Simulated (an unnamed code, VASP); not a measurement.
**One calculation of Se, two programs**

INCAR

```
ALGO     = Normal         # electronic algorithm
EDIFF    = 1E-7           # SCF threshold, eV
ENCUT    = 520            # plane-wave cutoff, eV
GGA      = PS             # functional
ISIF     = 2              # what is computed and relaxed
ISMEAR   = 0              # smearing method
LASPH    = T              # aspherical terms in the spheres
LCHARG   = F              # write CHGCAR
LREAL    = F              # projectors in reciprocal space
LWAVE    = F              # write WAVECAR
NBANDS   = 9              # bands
NELM     = 60             # most SCF steps
PREC     = Accurate       # precision mode
SIGMA    = 0.15           # smearing width, eV
```

The input KPOINTS:

```
k-points
0
Gamma
  20 20 20
```

POSCAR

```
Se
1.0
   -1.7886210456      1.7886210456      1.7034486149
    1.7886210456     -1.7886210456      1.7034486149
    1.7886210456      1.7886210456     -1.7034486149
Se
1
Direct
    0.0000000000      0.0000000000      0.0000000000
```

Input for the unnamed code:

```yaml
crystal:
  lattice:
    - [-1.7886210456, 1.7886210456, 1.7034486149]
    - [1.7886210456, -1.7886210456, 1.7034486149]
    - [1.7886210456, 1.7886210456, -1.7034486149]
  atoms:
    - { symbol: Se, position: [0.0, 0.0, 0.0] }
basis:
  ecutwfc: 420
kpoints:
  mp_grid: { grid: [20, 20, 20] }
hamiltonian:
  xc: pbesol
scf:
  occupations: { method: gaussian, width: 0.15 }
output:
  forces: true
  stress: true
  eigenvalues: true
```

Change from the starting cell: strain +0.050 along x and y, +0.000 along z, atoms carried along.

Alike in both runs: task single point; functional PBEsol; k mesh 20 × 20 × 20; occupations gaussian, width 0.15 eV; no spin polarisation.

```csv
,VASP,unnamed code
version,VASP 6.6.1,unnamed code
potentials or method,"VASP PAW PBE potentials, release 64 (Se)","scalar-relativistic, plane waves, PAW"
plane-wave cutoff (eV),520,420
valence electrons in the cell,6,16
```

```csv
,VASP,unnamed code,unnamed code less VASP
gap on the k mesh at the Fermi level (eV),none,none,-
pressure (GPa),-7.9,-7.9,-0.05
"traceless stress, the component that is largest in VASP (GPa)",1.93,1.93,-0.001
```

VASP's potentials were made for PBE, not for PBEsol. A gap of «none» marks a metal or a gap that the smearing closes. VASP's potentials hold 6 valence electrons a cell and the unnamed code's 16, so a difference there can come from the potentials and not from the codes.

Cost of the runs:

|  | unnamed code | VASP |
| --- | --- | --- |
| wall time | 9.8 s | not given |
| run on | 1 thread | 1 core |
| processor | not recorded | Intel Xeon 6975P-C (Granite Rapids) |
| launch command | `dft run input.yaml --threads 1 --pin off --max-ram 1228MiB --backend cpu --events-out ev --progress --plain --runs-dir out` | `mpirun -np 1 vasp_std > vasp.out` |

Each run was timed once on a shared host, so it is rough. A run may also have computed things that aren't shown. The unnamed code was a development build. These times show the scale of the cost.
